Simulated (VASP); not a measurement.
Wanted: the native input for a VASP 6.6.1 run.

| Quantity | Value |
| --- | --- |
| Task | single point |
| Functional | r2SCAN |
| Potentials or basis | VASP PAW PBE potentials, release 64 (W_sv, S) |
| Cutoff | 440 eV |
| k mesh | 12 × 12 × 1 |
| Occupations | gaussian, width 0.01 eV |
| Spin | no spin polarisation |
| Dipole correction | yes |
| Further INCAR settings | ALGO = Normal; EDIFF = 1e-06; NBANDS = 35 |

WS2, a slab with vacuum:

```
W S
1.0
     3.17090    0.00000    0.00000
    -1.58545    2.74608    0.00000
     0.00000    0.00000   43.90014
W S
2 4
Direct
  0.33333 0.66667 0.24677
  0.33333 0.66667 0.39104
  0.66667 0.33333 0.28234
  0.66667 0.33333 0.21119
  0.00000 0.00000 0.42663
  0.00000 0.00000 0.35547
```

One way to write it, as run:

POSCAR

```
WS2
1.0
    3.1709030096      0.0000000000      0.0000000000
   -1.5854515048      2.7460825592      0.0000000000
    0.0000000000      0.0000000000     43.9001414432
W S
2 4
Direct
    0.3333333333      0.6666666667      0.2467723979
    0.3333333333      0.6666666667      0.3910387589
    0.6666666667      0.3333333333      0.2823403985
    0.6666666667      0.3333333333      0.2111852019
    0.0000000000      0.0000000000      0.4266259550
    0.0000000000      0.0000000000      0.3554707583
```

INCAR.step1

```
PREC = Accurate
ENCUT = 440
ISMEAR = 0
SIGMA = 0.01
LREAL = F
LASPH = T
NELM = 120
LDIPOL = T
IDIPOL = 3
DIPOL = 0.5 0.5 0.319
NBANDS = 35
GGA = PE
ALGO = Normal
EDIFF = 1E-5
LWAVE = T
LCHARG = F
GGA_COMPAT = F
NELMDL = -8
```

INCAR.step2

```
PREC = Accurate
ENCUT = 440
EDIFF = 1E-6
ISMEAR = 0
SIGMA = 0.01
LREAL = F
LASPH = T
NELM = 120
ALGO = Normal
ISIF = 2
LWAVE = F
LCHARG = F
LDIPOL = T
IDIPOL = 3
DIPOL = 0.5 0.5 0.319
METAGGA = R2SCAN
LMIXTAU = T
NBANDS = 35
ISTART = 1
GGA_COMPAT = F
```

KPOINTS

```
regular mesh
0
Gamma
  12 12 1
```

Potentials or basis: VASP PAW PBE potentials, release 64 (W_sv, S).

Launch:

```bash
$ cat potpaw_PBE.64/W_sv/POTCAR potpaw_PBE.64/S/POTCAR > POTCAR
$ cp INCAR.step1 INCAR
$ mpirun -np 1 vasp_std > vasp.out
$ cp INCAR.step2 INCAR
$ mpirun -np 1 vasp_std > vasp.out
```

Results of the run:

- Largest force: 0.035 eV/Å
- Band gap on the k mesh: 1.58 eV (least direct gap 1.97 eV)

Caveat: the PAW data sets were made with another functional, which shifts forces and pressure a little; spin-orbit coupling is left out, which moves the levels of the heavy elements.

Run time: 36 min on 1 thread of Oxide Virtual Turin-like Processor, on a shared host, peak memory 0.51 GiB.
